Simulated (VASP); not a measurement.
# GaN (P6_3mc) in VASP: elastic constants with PBEsol

Aim: the elastic constants of GaN with PBEsol.

Everything below comes from runs of VASP 6.6.1. Logs are shortened: lines on timing, memory, paths and dates and some standing lists are left out, and cuts for length are marked.

## (1) The cell of the first run

Symmetry: P6_3mc, No. 186, hexagonal system. Conventional cell: a = 3.183 Å, b = 3.183 Å, c = 5.185 Å, α = 90.00°, β = 90.00°, γ = 120.00°. Within 2.6 Å of Ga (site symmetry 3m) lie 4 N at 1.95 Å. N (site symmetry 3m) has 4 Ga at 1.95 Å within 2.6 Å.

## (2) Elastic constants, PBEsol

INCAR reads:

```
SYSTEM = GaN
ALGO = Normal ; EDIFF = 1E-8
ENCUT = 600 ; GGA = PS
IBRION = 6 ; ISIF = 3
ISMEAR = 0 ; LASPH = .TRUE.
LCHARG = .FALSE. ; LREAL = .FALSE.
LWAVE = .FALSE. ; NBANDS = 26
NELM = 60 ; NFREE = 2
NSW = 1 ; POTIM = 0.015
PREC = Accurate ; SIGMA = 0.01
```

KPOINTS reads:

```
k-points
0
G
  9 9 6
  0 0 0
```

POSCAR reads:

```
GaN
1.0
    3.1827350591      0.0000000000      0.0000000000
   -1.5913675295      2.7563294147      0.0000000000
    0.0000000000      0.0000000000      5.1851840328
Ga N
2 2
Direct
    0.3333333333      0.6666666667      0.0001993197
    0.6666666667      0.3333333333      0.5001993197
    0.3333333333      0.6666666667      0.3768006803
    0.6666666667      0.3333333333      0.8768006803
```

Potentials or basis: VASP PAW PBE potentials, release 64 (Ga_d, N).

Launch:

```console
> cat potpaw_PBE.64/Ga_d/POTCAR potpaw_PBE.64/N/POTCAR > POTCAR
> mpirun -np 1 vasp_std > vasp.out
```

OUTCAR:

```text
SYSTEM = GaN
   EDIFF = 1E-8
   ENCUT = 600
   GGA = PS
   IBRION = 6
   ISIF = 3
   ISMEAR = 0
   LASPH = .TRUE.
   LREAL = .FALSE.
   NELM = 60
   NFREE = 2
   NSW = 1
   POTIM = 0.015
   PREC = Accurate

 ion  position               nearest neighbor table
   1  0.333  0.667  0.000-   4 1.95   4 1.95   4 1.95   3 1.95
   2  0.667  0.333  0.500-   3 1.95   3 1.95   3 1.95   4 1.95
   3  0.333  0.667  0.377-   2 1.95   2 1.95   2 1.95   1 1.95
   4  0.667  0.333  0.877-   1 1.95   1 1.95   1 1.95   2 1.95

  LATTYP: Found a hexagonal cell.
 ALAT       =     3.1827350591
 C/A-ratio  =     1.6291598064

  Lattice vectors:

 A1 = (   3.1827350591,   0.0000000000,   0.0000000000)
 A2 = (  -1.5913675295,   2.7563294147,   0.0000000000)
 A3 = (   0.0000000000,   0.0000000000,   5.1851840328)

Analysis of symmetry for initial positions (statically):
=====================================================================
 Subroutine PRICEL returns:
 Original cell was already a primitive cell.

 Routine SETGRP: Setting up the symmetry group for a
 hexagonal supercell.

 Subroutine GETGRP returns: Found 12 space group operations
 (whereof  6 operations were pure point group operations)
 out of a pool of 24 trial point group operations.

The static configuration has the point symmetry C_3v.
 The point group associated with its full space group is C_6v.

Analysis of symmetry for dynamics (positions and initial velocities):
=====================================================================
 Subroutine PRICEL returns:
 Original cell was already a primitive cell.

 Routine SETGRP: Setting up the symmetry group for a
 hexagonal supercell.

 Subroutine GETGRP returns: Found 12 space group operations
 (whereof  6 operations were pure point group operations)
 out of a pool of 24 trial point group operations.

The dynamic configuration has the point symmetry C_3v.
 The point group associated with its full space group is C_6v.

 Subroutine INISYM returns: Found 12 space group operations
 (whereof  6 operations are pure point group operations),
 and found     1 'primitive' translations

----------------------------------------------------------------------------------------

                                     Primitive cell

  volume of cell :      45.4879

  direct lattice vectors                    reciprocal lattice vectors
     3.182735059  0.000000000  0.000000000     0.314195175  0.181400669  0.000000000
    -1.591367530  2.756329415  0.000000000     0.000000000  0.362801338  0.000000000
     0.000000000  0.000000000  5.185184033     0.000000000  0.000000000  0.192857186

  length of vectors
     3.182735059  3.182735059  5.185184033     0.362801338  0.362801338  0.192857186

  position of ions in fractional coordinates (direct lattice)
     0.333333333  0.666666667  0.000199320
     0.666666667  0.333333333  0.500199320
     0.333333333  0.666666667  0.376800680
     0.666666667  0.333333333  0.876800680

  ion indices of the primitive-cell ions
   primitive index   ion index
                 1           1
                 2           2
                 3           3
                 4           4

----------------------------------------------------------------------------------------
[... 112 lines left out ...]
 number of electron      35.9999995 magnetization

 Free energy of the ion-electron system (eV)
  ---------------------------------------------------
  ext. energy  EPLUGINS =         0.00000000
  ---------------------------------------------------
  free energy    TOTEN  =       -26.27202065 eV

  energy without entropy =      -26.27202065  energy(sigma->0) =      -26.27202065

------------------------ aborting loop because EDIFF is reached ----------------------------------------

  FORCE on cell =-STRESS in cart. coord.  units (eV):
  Direction    XX          YY          ZZ          XY          YZ          ZX
  --------------------------------------------------------------------------------------
  -------------------------------------------------------------------------------------
  Total       -0.1155790     -0.1155790     -0.0934029     -0.0000000      0.0000000      0.0000000
  in kB       -4.0709309     -4.0709309     -3.2898423     -0.0000000      0.0000000      0.0000000
  external PRESSURE =      -3.8105681 kB  Pullay stress =       0.0000000 kB
[... 95 lines left out ...]
  FREE ENERGIE OF THE ION-ELECTRON SYSTEM (eV)
  ---------------------------------------------------
  free  energy   TOTEN  =       -26.2604435115 eV

  energy  without entropy=      -26.2604435115  energy(sigma->0) =      -26.26044351

[... ionic steps 4 to 18 ...]

--------------------------------------- Ionic step       19  -------------------------------------------

 number of electron      35.9999995 magnetization

------------------------ aborting loop because EDIFF is reached ----------------------------------------
[... 71 lines left out ...]
--------------------------------------- Ionic step       21  -------------------------------------------

 number of electron      35.9999995 magnetization

 Free energy of the ion-electron system (eV)
  ---------------------------------------------------
  ext. energy  EPLUGINS =         0.00000000
  ---------------------------------------------------
  free energy    TOTEN  =       -26.26998332 eV

  energy without entropy =      -26.26998332  energy(sigma->0) =      -26.26998332

 E-fermi :   5.3027     XC(G=0): -11.9284

 val. band max:        5.2434249151   @ k =   0.0000   0.0000   0.0000
 cond. band min:       7.1270859812   @ k =   0.0000   0.0000   0.0000
 fundamental gap:      1.8836610662
 Fermi energy:         5.3027125255

 k-point     1 :       0.0000    0.0000    0.0000
  band No.  band energies     occupation
      1     -10.7819      2.00000
      2      -9.8087      2.00000
      3      -8.1736      2.00000
      4      -8.1534      2.00000
      5      -8.1534      2.00000
      6      -8.0886      2.00000
[... 685 lines left out ...]
     25      18.1448      0.00000
     26      18.3186      0.00000

 [... further k-points ...]
[... 5 lines left out ...]
  --------------------------------------------------------------------------------------
  -------------------------------------------------------------------------------------
  Total       -0.1917583     -0.1917583      0.0605455     -0.0000000      0.0000000     -0.0000000
  in kB       -6.7541223     -6.7541223      2.1325381     -0.0000000      0.0000000     -0.0000000
  external PRESSURE =      -3.7919022 kB  Pullay stress =       0.0000000 kB
[... 19 lines left out ...]
  FREE ENERGIE OF THE ION-ELECTRON SYSTEM (eV)
  ---------------------------------------------------
  free  energy   TOTEN  =       -26.2699833232 eV

  energy  without entropy=      -26.2699833232  energy(sigma->0) =      -26.26998332

 INTERNAL STRAIN TENSORS FROM STRAINED CELLS
 ============================================

 INTERNAL STRAIN TENSOR FOR ION    1 for displacements in x,y,z  (eV/Angst):
          X           Y           Z          XY          YZ          ZX
  --------------------------------------------------------------------------------
  x    -0.00000     0.00000    -0.00000    -7.80795    -0.00000    -5.30414
  y    -7.84391     7.87317    -0.00000    -0.00010    -5.29871     0.00010
  z    -5.13578    -5.14270     9.74250    -0.00116     0.00447    -0.00000

 INTERNAL STRAIN TENSORS FROM DISPLACED ATOMS
 ============================================

 INTERNAL STRAIN TENSOR FOR ION    1 for displacements in x,y,z  (eV/Angst):
          X           Y           Z          XY          YZ          ZX
  --------------------------------------------------------------------------------
  x    -0.00000     0.00000     0.00000    -7.82123    -0.00000    -5.29856
  y    -7.82123     7.82123     0.00000     0.00000    -5.29854    -0.00000
  z    -5.14877    -5.14877     9.64037    -0.00000    -0.00000    -0.00000

 INTERNAL STRAIN TENSOR FOR ION    4 for displacements in x,y,z  (eV/Angst):
          X           Y           Z          XY          YZ          ZX
  --------------------------------------------------------------------------------
  x     0.00000    -0.00000     0.00000     9.19469     0.00000     5.30635
  y     9.19469    -9.19469    -0.00000    -0.00000     5.30633     0.00000
  z     5.12542     5.12542    -9.68220     0.00000     0.00000     0.00000

 Eigenvectors and eigenvalues of the dynamical matrix
 ----------------------------------------------------

   1 f  =   20.283872 THz   127.447328 2PiTHz  676.597150 cm-1    83.887317 meV
             X         Y         Z           dx          dy          dz
     -0.000000  1.837553  0.001034    -0.000000    0.000000    0.033790
      1.591368  0.918776  2.593626    -0.000000    0.000000   -0.033790
     -0.000000  1.837553  1.953781    -0.000000    0.000000   -0.706299
      1.591368  0.918776  4.546373     0.000000   -0.000000    0.706299
[... 71 lines left out ...]
  12 f/i=    0.003371 THz     0.021180 2PiTHz    0.112440 cm-1     0.013941 meV
             X         Y         Z           dx          dy          dz
     -0.000000  1.837553  0.001034     0.000000    0.000000   -0.645342
      1.591368  0.918776  2.593626     0.000000    0.000000   -0.645342
     -0.000000  1.837553  1.953781     0.000000    0.000000   -0.289021
      1.591368  0.918776  4.546373     0.000000    0.000000   -0.289021

--------------------------------------------------------------------------------------------------------

 ELASTIC MODULI CONTR FROM IONIC RELAXATION (kBar)
 Direction    XX          YY          ZZ          XY          YZ          ZX
 --------------------------------------------------------------------------------
 XX        -601.0002    278.6342    303.1357     -0.0000     -0.0000      0.0000
 YY         278.6342   -601.0002    303.1357     -0.0000      0.0000     -0.0000
 ZZ         303.1357    303.1357   -570.1053      0.0000      0.0000      0.0000
 XY          -0.0000     -0.0000      0.0000   -439.8172      0.0000      0.0000
 YZ          -0.0000     -0.0000      0.0000      0.0000   -157.9331     -0.0000
 ZX           0.0000     -0.0000      0.0000      0.0000     -0.0000   -157.9346
 --------------------------------------------------------------------------------

 TOTAL ELASTIC MODULI (kBar)
 Direction    XX          YY          ZZ          XY          YZ          ZX
 --------------------------------------------------------------------------------
 XX        3440.0648   1265.1176    908.6496      0.0000     -0.0000      0.0000
 YY        1265.1176   3440.0648    908.6496      0.0000      0.0000     -0.0000
 ZZ         908.6496    908.6496   3828.7142      0.0000      0.0000      0.0000
 XY           0.0000      0.0000      0.0000   1087.4736      0.0000      0.0000
 YZ          -0.0000     -0.0000      0.0000      0.0000    917.1410      0.0000
 ZX           0.0000     -0.0000      0.0000      0.0000      0.0000    917.1398
 --------------------------------------------------------------------------------
```

It took 20 min on 1 thread of Intel Xeon 6975P-C (Granite Rapids), shared host; peak memory 0.58 GiB.

Results:

| Property | Result |
| --- | --- |
| Voigt bulk modulus | 187 GPa |
| Highest phonon frequency at Γ, LO-TO splitting left out | 677 cm⁻¹ |

Phonon frequencies in cm⁻¹ (negative: imaginary):
```csv
q point,frequencies
"(0.000, 0.000, 0.000)",0 0 0 137 137 327 519 541 541 550 550 677
```

Elastic tensor in Voigt notation (GPa, in the Cartesian axes of the cell as first typed):
```
344 127  91   0   0   0
127 344  91   0   0   0
 91  91 383   0   0   0
  0   0   0  92   0   0
  0   0   0   0  92   0
  0   0   0   0   0 109
```

Clamped-ion elastic tensor (GPa):
```
404  99  61   0   0   0
 99 404  61   0   0   0
 61  61 440   0   0   0
  0   0   0 108   0   0
  0   0   0   0 108   0
  0   0   0   0   0 153
```

Caveat: the PAW data sets were made with another functional, which shifts forces and pressure a little.
